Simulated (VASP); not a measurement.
# Ni (Fm-3m) in VASP: single point with LDA

Aim: the single point of Ni with LDA.

Program: VASP 6.6.1. These are calculated values, not measurements. Logs are shortened: lines on timing, memory, paths and dates and some standing lists are left out, and cuts for length are marked.

**1. The cell of the first run**

It takes space group Fm-3m (No. 225, cubic). Conventional cell: a = 3.534 Å, b = 3.534 Å, c = 3.534 Å, α = 90.00°, β = 90.00°, γ = 90.00°. Within 3.3 Å of Ni (site symmetry m-3m) lie 12 Ni at 2.50 Å.

**2. Single point, LDA**

INCAR

```
ALGO = Normal ; EDIFF = 1E-6
ENCUT = 600 ; GGA = CA
GGA_COMPAT = False ; ISIF = 2
ISMEAR = -1 ; ISYM = 0
LASPH = True ; LCHARG = True
LELF = True ; LREAL = False
LVHAR = True ; LWAVE = False
NBANDS = 17 ; NELM = 120
PREC = Accurate ; SIGMA = 0.1
```

KPOINTS

```
k-points
0
Gamma
  13 7 13
```

POSCAR

```
Ni
1.0
    0.0000000000      1.7669000000      1.7669000000
    3.5338000000      0.0000000000      3.5338000000
    1.7669000000      1.7669000000      0.0000000000
Ni
2
Direct
    0.0000000000      0.0000000000      0.0000000000
    0.0000000000      0.5000000000      0.0000000000
```

Potentials or basis: VASP PAW LDA potentials, release 64 (Ni).

Run with:

```bash
> cat potpaw_LDA.64/Ni/POTCAR > POTCAR
> mpirun -np 1 vasp_std > vasp.out
```

OUTCAR:

```text
EDIFF = 1E-6
   ENCUT = 600
   GGA = CA
   ISIF = 2
   ISMEAR = -1
   ISYM = 0
   LASPH = True
   LREAL = False
   NELM = 120
   PREC = Accurate

 ion  position               nearest neighbor table
   1  0.000  0.000  0.000-   2 2.50   2 2.50   2 2.50   2 2.50   2 2.50   2 2.50
   2  0.000  0.500  0.000-   1 2.50   1 2.50   1 2.50   1 2.50   1 2.50   1 2.50

IMPORTANT INFORMATION: All symmetrisations will be switched off!
NOSYMM: (Re-)initialisation of all symmetry stuff for point group C_1.

----------------------------------------------------------------------------------------

                                     Primitive cell

  volume of cell :      22.0646

  direct lattice vectors                    reciprocal lattice vectors
     0.000000000  1.766900000  1.766900000    -0.282981493  0.282981493  0.282981493
     3.533800000  0.000000000  3.533800000     0.141490747 -0.141490747  0.141490747
     1.766900000  1.766900000  0.000000000     0.282981493  0.282981493 -0.282981493

  length of vectors
     2.498773943  4.997547887  2.498773943     0.490138323  0.245069162  0.490138323

  position of ions in fractional coordinates (direct lattice)
     0.000000000  0.000000000  0.000000000
     0.000000000  0.500000000  0.000000000

  ion indices of the primitive-cell ions
   primitive index   ion index
                 1           1
                 2           2

----------------------------------------------------------------------------------------

 KPOINTS: k-points

Automatic generation of k-mesh.
 Grid dimensions read from file:
 generate k-points for:   13    7   13

 Generating k-lattice:

  Cartesian coordinates                     Fractional coordinates (reciprocal lattice)
    -0.021767807  0.021767807  0.021767807     0.076923077  0.000000000  0.000000000
     0.020212964 -0.020212964  0.020212964     0.000000000  0.142857143  0.000000000
     0.021767807  0.021767807 -0.021767807     0.000000000  0.000000000  0.076923077

  Length of vectors
     0.037702948  0.035009880  0.037702948

  Shift w.r.t. Gamma in fractional coordinates (k-lattice)
     0.000000000  0.000000000  0.000000000

 -----------------------------------------------------------------------------
|                                                                             |
|           W    W    AA    RRRRR   N    N  II  N    N   GGGG   !!!           |
|           W    W   A  A   R    R  NN   N  II  NN   N  G    G  !!!           |
|           W    W  A    A  R    R  N N  N  II  N N  N  G       !!!           |
|           W WW W  AAAAAA  RRRRR   N  N N  II  N  N N  G  GGG   !            |
|           WW  WW  A    A  R   R   N   NN  II  N   NN  G    G                |
|           W    W  A    A  R    R  N    N  II  N    N   GGGG   !!!           |
|                                                                             |
|     Your reciprocal lattice and k-lattice belong to different lattice       |
|     classes:                                                                |
|                                                                             |
|        The reciprocal lattice is rhombohedral (trigonal),                   |
|        whereas your k-lattice is base-centered monoclinic.                  |
|                                                                             |
|     Results are often still useful ...                                      |
|                                                                             |
 -----------------------------------------------------------------------------

 WARNING: IBZKPT: internal override: KBLOWUP is changed to .FALSE.
      ... skipping the blow-up phase ...

 Subroutine IBZKPT returns following result:
 ===========================================

 Found    592 irreducible k-points:

 Following reciprocal coordinates:
            Coordinates               Weight
  0.000000  0.000000  0.000000      1.000000
  0.076923  0.000000  0.000000      2.000000
  0.153846  0.000000  0.000000      2.000000
  0.230769  0.000000  0.000000      2.000000
  0.307692  0.000000  0.000000      2.000000
  0.384615  0.000000  0.000000      2.000000
[... 16 lines left out ...]
  0.153846  0.285714  0.000000      2.000000
  0.230769  0.285714  0.000000      2.000000
 [... further k-points ...]
   k-points           NKPTS =    592   k-points in BZ     NKDIM =    592   number of bands    NBANDS=     17
   number of dos      NEDOS =    301   number of ions     NIONS =      2
   total plane-waves  NPLWV =  16000
   dimension x,y,z NGX =    20 NGY =   40 NGZ =   20
   dimension x,y,z NGXF=    40 NGYF=   80 NGZF=   40
   ions per type =               2
   NGX,Y,Z   is equivalent  to a cutoff of  13.31, 13.31, 13.31 a.u.
   NGXF,Y,Z  is equivalent  to a cutoff of  26.61, 26.61, 26.61 a.u.
 SYSTEM =  unknown system
   PREC   = accura    normal or accurate (medium, high low for compatibility)
   ISTART =      0    job   : 0-new  1-cont  2-samecut
   ICHARG =      2    charge: 1-file 2-atom 10-const
   ISPIN  =      1    spin polarized calculation?
   LNONCOLLINEAR =      F non collinear calculations
   LSORBIT =      F    spin-orbit coupling
   LASPH  =      T    aspherical Exc in radial PAW
   ENCUT  =  600.0 eV  44.10 Ry    6.64 a.u.   4.99  9.98  4.99*2*pi/ulx,y,z
   NELM   =    120;   NELMIN=  2; NELMDL= -5     # of ELM steps
   EDIFF  = 0.1E-05   stopping-criterion for ELM
   LREAL  =      F    real-space projection
   EDIFFG = 0.1E-04   stopping-criterion for IOM
   NSW    =      0    number of steps for IOM
   IBRION =     -1    ionic relax: 0-MD 1-quasi-New 2-CG
   NFREE  =      0    steps in history (QN), initial steepest desc. (CG)
   ISIF   =      2    stress and relaxation
   ISYM   =      0    0-nonsym 1-usesym 2-fastsym
   POTIM  = 0.5000    time-step for ionic-motion
   TEBEG  =    0.0;   TEEND  =   0.0 temperature during run
   PSTRESS=    0.0 pullay stress
   NELECT =      20.0000    total number of electrons
   NUPDOWN=      -1.0000    fix difference up-down
   EMIN   =  10.00;   EMAX   =-10.00  energy-range for DOS
   EFERMI =   0.00;   METHOD = LEGACY
   ISMEAR =    -1;   SIGMA  =   0.10  broadening in eV -4-tet -1-fermi 0-gaus
   EFERMI_NEDOS =   21; number of points for ismear=-14 and -15
   IALGO  =     38    algorithm
   IMIX   =      4    mixing-type and parameters
     AMIX     =   0.40;   BMIX     =  1.00
     AMIX_MAG =   1.60;   BMIX_MAG =  1.00
  volume/ion in A,a.u.               =      11.03        74.45
  Fermi-wavevector in a.u.,A,eV,Ry     =   1.584356  2.993999 34.153140  2.510185
  Thomas-Fermi vector in A             =   2.683986
   LORBIT       =      0    0 simple, 1 ext, 2 COOP (PROOUT), +10 PAW based schemes
   GGA     = CA    functional components
   LHFCALC =     F    Hartree Fock is set to
   AEXX    =    0.0000 exact exchange contribution
   IVDW    =     0    specifies the selected vdW correction
   LEPSILON=     F    determine dielectric tensor
   LRPA    =     F    only Hartree local field effects (RPA)
 non-spin polarized calculation
  energy-cutoff  :      600.00
  volume of cell :       22.06
 maximum number of plane-waves:       753
   NGX =  9   NGY = 19   NGZ =  9

 number of electron      20.0000020 magnetization

 Free energy of the ion-electron system (eV)
  ---------------------------------------------------
  ext. energy  EPLUGINS =         0.00000000
  ---------------------------------------------------
  free energy    TOTEN  =       -13.04158280 eV

  energy without entropy =      -12.85912125  energy(sigma->0) =      -12.95035203

 E-fermi :   8.6970     XC(G=0): -13.5293

 val. band max:        8.6967582831   @ k =  -0.2308   0.0000   0.4615
 cond. band min:       8.6977838037   @ k =   0.4615  -0.4286   0.4615
 fundamental gap:      0.0010255206
 Fermi energy:         8.6970259611

 k-point     1 :       0.0000    0.0000    0.0000
  band No.  band energies     occupation
      1      -0.0393      2.00000
      2       4.3177      2.00000
      3       6.8060      2.00000
      4       6.8062      2.00000
      5       6.8384      2.00000
      6       6.8392      2.00000
[... 9 lines left out ...]
     16      33.2036      0.00000
     17      33.2041      0.00000

 k-point     2 :       0.0769    0.0000    0.0000
  band No.  band energies     occupation
      1       0.1895      2.00000
      2       4.4386      2.00000
      3       6.7030      2.00000
      4       6.7780      2.00000
      5       6.8900      2.00000
      6       6.8910      2.00000
[... 9 lines left out ...]
     16      31.6574      0.00000
     17      32.0599      0.00000

 k-point     3 :       0.1538    0.0000    0.0000
  band No.  band energies     occupation
      1       0.8567      2.00000
      2       4.7551      2.00000
      3       6.3674      2.00000
      4       6.6281      2.00000
      5       6.9428      2.00000
      6       7.0018      2.00000
[... 9 lines left out ...]
     16      29.4004      0.00000
     17      31.2519      0.00000

 k-point     4 :       0.2308    0.0000    0.0000
  band No.  band energies     occupation
      1       1.8882      2.00000
      2       5.0450      2.00000
      3       5.8494      2.00000
      4       6.4911      2.00000
      5       6.7664      2.00000
      6       7.0538      2.00000
[... 9 lines left out ...]
     16      27.3151      0.00000
     17      30.6780      0.00000

 k-point     5 :       0.3077    0.0000    0.0000
  band No.  band energies     occupation
      1       3.0777      2.00000
      2       4.9462      2.00000
      3       5.4612      2.00000
      4       6.5802      2.00000
      5       6.9875      2.00000
      6       6.9887      2.00000
[... 9 lines left out ...]
     16      25.5663      0.00000
     17      30.2146      0.00000

 k-point     6 :       0.3846    0.0000    0.0000
  band No.  band energies     occupation
      1       3.9634      2.00000
      2       4.6778      2.00000
      3       5.2063      2.00000
      4       6.8842      2.00000
      5       6.8855      2.00000
      6       7.2711      2.00000
[... 9 lines left out ...]
     16      24.2821      0.00000
     17      29.7112      0.00000

 k-point     7 :       0.4615    0.0000    0.0000
  band No.  band energies     occupation
      1       4.2873      2.00000
      2       4.5144      2.00000
      3       5.0639      2.00000
      4       6.8169      2.00000
      5       6.8182      2.00000
      6       8.3820      1.91786
[... 9 lines left out ...]
     16      23.5933      0.00000
     17      28.8452      0.00000

 k-point     8 :       0.0000    0.1429    0.0000
  band No.  band energies     occupation
      1       0.1581      2.00000
      2       4.2028      2.00000
      3       6.7876      2.00000
      4       6.8366      2.00000
      5       6.8369      2.00000
      6       6.8826      2.00000
[... 9 lines left out ...]
     16      33.2650      0.00000
     17      33.2654      0.00000
[... 203 lines left out ...]
      1       1.3078      2.00000
      2       4.4384      2.00000
      3       6.2571      2.00000
      4       6.5152      2.00000
      5       6.7361      2.00000
      6       7.0533      2.00000
[... 9 lines left out ...]
     16      28.9531      0.00000
     17      30.4970      0.00000

 k-point    20 :      -0.0769    0.1429    0.0000
  band No.  band energies     occupation
      1       0.5233      2.00000
      2       4.2279      2.00000
      3       6.6821      2.00000
      4       6.7501      2.00000
      5       6.9562      2.00000
      6       6.9567      2.00000
[... 9 lines left out ...]
     16      31.1917      0.00000
     17      31.8255      0.00000

 k-point    21 :       0.0000    0.2857    0.0000
  band No.  band energies     occupation
      1       0.7364      2.00000
      2       3.7141      2.00000
      3       6.6536      2.00000
      4       6.9178      2.00000
      5       6.9180      2.00000
      6       6.9388      2.00000
[... 9 lines left out ...]
     16      33.3540      0.00000
     17      33.4569      0.00000

 k-point    22 :       0.0769    0.2857    0.0000
  band No.  band energies     occupation
      1       0.6855      2.00000
      2       4.1010      2.00000
      3       6.6108      2.00000
      4       6.8116      2.00000
      5       6.9567      2.00000
      6       6.9693      2.00000
[... 9 lines left out ...]
     16      32.5512      0.00000
     17      32.6717      0.00000

 k-point    23 :       0.1538    0.2857    0.0000
  band No.  band energies     occupation
      1       1.0710      2.00000
      2       4.6629      2.00000
      3       6.4512      2.00000
      4       6.5227      2.00000
      5       6.7480      2.00000
      6       7.1499      2.00000
[... 9 lines left out ...]
     16      31.4518      0.00000
     17      31.5230      0.00000

 k-point    24 :       0.2308    0.2857    0.0000
  band No.  band energies     occupation
      1       1.8538      2.00000
      2       5.2450      2.00000
      3       6.1186      2.00000
      4       6.2649      2.00000
      5       6.5472      2.00000
      6       7.1808      2.00000
[... 9 lines left out ...]
     16      29.4679      0.00000
     17      30.2730      0.00000

 [... further k-points ...]

------------------------ aborting loop because EDIFF is reached ----------------------------------------

  FORCE on cell =-STRESS in cart. coord.  units (eV):
  Direction    XX          YY          ZZ          XY          YZ          ZX
  --------------------------------------------------------------------------------------
  -------------------------------------------------------------------------------------
  Total       -2.6726202     -2.6843157     -2.6726218     -0.0042252     -0.0042304     -0.0059581
  in kB     -194.0671043   -194.9163504   -194.0672174     -0.3068015     -0.3071802     -0.4326391
  external PRESSURE =    -194.3502240 kB  Pullay stress =       0.0000000 kB

 VOLUME and BASIS-vectors are now :
 -----------------------------------------------------------------------------
  energy-cutoff  :      600.00
  volume of cell :       22.06
      direct lattice vectors                 reciprocal lattice vectors
     0.000000000  1.766900000  1.766900000    -0.282981493  0.282981493  0.282981493
     3.533800000  0.000000000  3.533800000     0.141490747 -0.141490747  0.141490747
     1.766900000  1.766900000  0.000000000     0.282981493  0.282981493 -0.282981493

 POSITION                                       TOTAL-FORCE (eV/Angst)
 -----------------------------------------------------------------------------------
      0.00000      0.00000      0.00000         0.000000     -0.000000      0.000000
      1.76690      0.00000      1.76690        -0.000000      0.000000     -0.000000
 -----------------------------------------------------------------------------------
    total drift:                               -0.000000     -0.000000      0.000000

  FREE ENERGIE OF THE ION-ELECTRON SYSTEM (eV)
  ---------------------------------------------------
  free  energy   TOTEN  =       -13.0415828024 eV

  energy  without entropy=      -12.8591212501  energy(sigma->0) =      -12.95035203
```

Wall time 4.4 min (1 thread of Intel Xeon Platinum 8259CL at 2.50GHz (Skylake/Cascade Lake), shared host); peak memory 0.32 GiB.

What came out:

```yaml
Free_energy: -13.0416 eV
Pressure: -19.4 GPa
Band_gap_on_the_k_mesh: zero (bands 10 and 11 overlap by 0.74 eV)
```

Levels at points of the mesh, in eV from the Fermi level:
```tsv
k point	band 6	band 7	band 8	band 9	band 10	band 11	band 12	band 13	band 14	band 15
(0.00, 0.00, 0.00)	-1.86	-1.86	-0.75	-0.75	-0.08	-0.04	-0.04	5.94	22.31	23.79
```

Caveat: the cell stands under tension; the run has no spin polarisation. Spin polarisation is off, so any magnetic state and its effect on volume and gap are missing.
